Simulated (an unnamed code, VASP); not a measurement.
## Nb in VASP and in the unnamed code

```
Nb
1.0
     2.86794    0.00000    0.00000
    -0.95598    2.70392    0.00000
     0.00000    0.00000   20.68330
Nb
3
Direct
  0.00000 0.00000 0.39003
  0.50000 0.50000 0.50000
  0.00000 0.00000 0.60997
```

Alike in both runs: task single point; functional PBE; k mesh 13 × 13 × 1; occupations fermi-dirac, width 0.08 eV; no spin polarisation.

|  | VASP | unnamed code |
| --- | --- | --- |
| version | VASP 6.6.1 | unnamed code |
| potentials or method | VASP PAW PBE potentials, release 64 (Nb_sv), cutoff 520 eV | all-electron LAPW, scalar-relativistic |

|  | VASP | unnamed code | unnamed code less VASP |
| --- | --- | --- | --- |
| rms of the force components (eV/Å) | 0.008 | 0.001 | -0.0069 |

Atom by atom the forces differ by 0.007 eV/Å (rms over components). The unnamed code ran all-electron here, and VASP with PAW potentials. The unnamed code's warnings: slab cell height set.

How long it took:

- unnamed code: 134 s of wall time on 1 thread of an Arm Neoverse V1, started by `dft run input.yaml --threads 1 --pin off --max-ram 3584MiB --backend cpu --events-out ev --progress --plain --runs-dir out`.

Each time is that of a single run on a shared host, so it is rough. A run may also have computed things that aren't shown. The unnamed code was a development build.
